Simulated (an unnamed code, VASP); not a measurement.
## Two plane-wave programs on Sr

Contents of POSCAR:

```
Sr
1.0
   -2.4250000000      2.4250000000      2.4613750000
    2.4250000000     -2.4250000000      2.4613750000
    2.4250000000      2.4250000000     -2.4613750000
Sr
1
Direct
    0.0000000000      0.0000000000      0.0000000000
```

File INCAR.step1:

```
PREC = Accurate ; ENCUT = 520
ISMEAR = 0 ; SIGMA = 0.15
LREAL = False ; LASPH = True
NELM = 60 ; NBANDS = 11
GGA = PE ; ALGO = Normal
EDIFF = 1E-4 ; LWAVE = True
LCHARG = False
```

File INCAR.step2:

```
PREC = Accurate ; ENCUT = 520
EDIFF = 1E-6 ; ISMEAR = 0
SIGMA = 0.15 ; LREAL = False
LASPH = True ; NELM = 60
ALGO = Normal ; ISIF = 2
LWAVE = False ; LCHARG = False
METAGGA = R2SCAN ; LMIXTAU = True
NBANDS = 11 ; ISTART = 1
```

File KPOINTS:

```
regular mesh
0
Gamma
  14 14 14
```

Input for the unnamed code:

```yaml
crystal:
  lattice:
    - [-2.425, 2.425, 2.461375]
    - [2.425, -2.425, 2.461375]
    - [2.425, 2.425, -2.461375]
  atoms:
    - { symbol: Sr, position: [0.0, 0.0, 0.0] }
basis:
  ecutwfc: 500
kpoints:
  mp_grid: { grid: [14, 14, 14] }
hamiltonian:
  xc: r2scan
scf:
  occupations: { method: gaussian, width: 0.15 }
output:
  forces: true
  stress: true
  eigenvalues: true
  write_density: true
  write_potential: true
  elf: true
  volumetric_format: npy
```

Change from the starting cell: strain +0.000 along x and y, +0.015 along z, atoms carried along.

Alike in both runs: task single point; functional r2SCAN; k mesh 14 × 14 × 14; occupations gaussian, width 0.15 eV; no spin polarisation.

|  | VASP | unnamed code |
| --- | --- | --- |
| version | VASP 6.6.1 | unnamed code |
| potentials or method | VASP PAW PBE potentials, release 64 (Sr_sv) | scalar-relativistic, plane waves, PAW |
| plane-wave cutoff (eV) | 520 | 500 |
| valence electrons in the cell | 10 | 10 |

|  | VASP | unnamed code | unnamed code less VASP |
| --- | --- | --- | --- |
| gap on the k mesh at the Fermi level (eV) | none | none | - |
| pressure (GPa) | -0.3 | -0.3 | -0.01 |

VASP's potentials were made for PBE, not for r2SCAN. A gap of «none» marks a metal or a gap that the smearing closes. The functional is the same, so the differences come from potentials, cutoffs and numerics.

Run times:

- unnamed code: 27 s of wall time on 1 thread of an Arm Neoverse V1, started by `dft run input.yaml --threads 1 --pin off --max-ram 2560MiB --backend cpu --events-out ev --progress --plain --runs-dir out`.

Each run was timed once on a host shared with other jobs, which can slow it. A time includes anything else that the run computed. The unnamed code was a development build. These times show the scale of the cost.
